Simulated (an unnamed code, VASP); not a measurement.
# GaN: VASP beside the unnamed code

```xyz
4
Lattice="3.2184 0.1207 0.0000 -1.5047 2.7269 0.0000 0.0000 0.0000 5.2430" Properties=species:S:1:pos:R:3 pbc="T T T"
Ga    0.0697    1.8582    5.2385
Ga    1.6441    0.9894    2.6170
N     0.0697    1.8582    1.9707
N     1.6441    0.9894    4.5922
```

Change from the starting cell: strain +0.0750 x Voigt [0, 0, 0, 0, 0, 1], atoms carried along.

Alike in both runs: task single point; functional PBE; k mesh 12 × 12 × 6; occupations gaussian, width 0.05 eV; no spin polarisation.

|  | VASP | unnamed code |
| --- | --- | --- |
| version | VASP 6.6.1 | unnamed code |
| potentials or method | VASP PAW PBE potentials, release 64 (Ga_d, N), cutoff 520 eV | scalar-relativistic, plane waves, PAW |
| valence electrons in the cell | 36 | 36 |

The unnamed code gave:

- gap on the k mesh at the Fermi level (eV): 1.51
- least direct gap on the mesh (eV): 1.51
- pressure (GPa): 0.9
- traceless stress, the component that is largest in VASP (GPa): -10.71
- rms of the force components (eV/Å): 0.345

**Question.** Estimate VASP's values.

**Answer.** gap on the k mesh at the Fermi level (eV): 1.52; least direct gap on the mesh (eV): 1.52; pressure (GPa): 1.0; traceless stress, the component that is largest in VASP (GPa): -10.68; rms of the force components (eV/Å): 0.340.

Atom by atom the forces differ by 0.006 eV/Å (rms over components). The functional is the same, so the differences come from potentials, cutoffs and numerics.

Run times:

- unnamed code: 11 s of wall time on 1 thread of an Intel Xeon 6975P-C (Granite Rapids), started by `dft run input.yaml --threads 1 --pin off --max-ram 2560MiB --backend cpu --events-out ev --progress --plain --runs-dir out`.

Each time is that of a single run on a shared host, so it is rough. A time includes anything else that the run computed. The unnamed code was a development build.
